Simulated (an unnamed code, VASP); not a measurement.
Mo3P5 in VASP and in the unnamed code

```
Mo P
1.0
     4.94568    0.00000    0.00000
     0.00000    4.94568    0.00000
     0.00000    0.00000    4.94568
Mo P
3 5
Direct
  0.50000 0.00000 0.00000
  0.00000 0.50000 0.00000
  0.00000 0.00000 0.50000
  0.00000 0.50000 0.50000
  0.50000 0.00000 0.50000
  0.50000 0.50000 0.00000
  0.50000 0.50000 0.50000
  0.00000 0.00000 0.00000
```

Alike in both runs: task single point; functional PBE; k mesh 4 × 4 × 4; occupations gaussian, width 0.1 eV; collinear spin.

|  | VASP | unnamed code |
| --- | --- | --- |
| version | VASP 6.6.1 | unnamed code |
| potentials or method | VASP PAW PBE potentials, release 64 (Mo_sv, P) | scalar-relativistic, plane waves, PAW |
| plane-wave cutoff (eV) | 520 | 420 |
| valence electrons in the cell | 67 | 67 |

|  | VASP | unnamed code | unnamed code less VASP |
| --- | --- | --- | --- |
| gap on the k mesh at the Fermi level (eV) | none | none | - |
| pressure (GPa) | 0.1 | 0.1 | +0.01 |
| net moment per atom (μB) | 0.00 | 0.00 | 0.000 |

A gap of «none» marks a metal or a gap that the smearing closes. The unnamed code's warnings: seeded moment not kept.

How long it took:

- unnamed code: 12 s of wall time on 1 thread of an Arm Neoverse V2, started by `dft run input.yaml --threads 1 --pin off --max-ram 2048MiB --backend cpu --events-out ev --progress --plain --runs-dir out`.

Each time is that of a single run on a host shared with other jobs, which can slow it. A run may also have computed things that aren't shown. The unnamed code was a development build. These times show the scale of the cost.
